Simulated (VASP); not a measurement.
A run of VASP 6.6.1:

File INCAR:

```
  PREC = Accurate
  ENCUT = 600
  EDIFF = 1E-6
  ISMEAR = 0
  SIGMA = 0.05
  LREAL = F
  LASPH = T
  NELM = 120
  ALGO = Normal
  ISIF = 2
  LWAVE = F
  LCHARG = T
  GGA = PE
  IVDW = 12
  LELF = T
  LVHAR = T
  NBANDS = 16
  GGA_COMPAT = F
```

Contents of KPOINTS:

```
regular mesh
0
Gamma
  18 18 6
```

File POSCAR:

```
C
1.0
    2.4695912616      0.0000000000      0.0000000000
   -1.2347956308      2.1387287695      0.0000000000
    0.0000000000      0.0000000000      7.7885453245
C
4
Direct
    0.0000000000      0.0000000000      0.2500000000
    0.0000000000      0.0000000000      0.7500000000
    0.3333333333      0.6666666667      0.2500000000
    0.6666666667      0.3333333333      0.7500000000
```

Potentials or basis: VASP PAW PBE potentials, release 64 (C).

Launch:

```sh
$ cat potpaw_PBE.64/C/POTCAR > POTCAR
$ mpirun -np 1 vasp_std > vasp.out
```

Hardware: 1 thread of Intel Xeon 8481C, on a shared host.

How long does it take, and how much memory?

Run time: 75 s on 1 thread of Intel Xeon 8481C, with other jobs on the host, peak memory 0.23 GiB. Counts: scf iterations 13, k points 148.
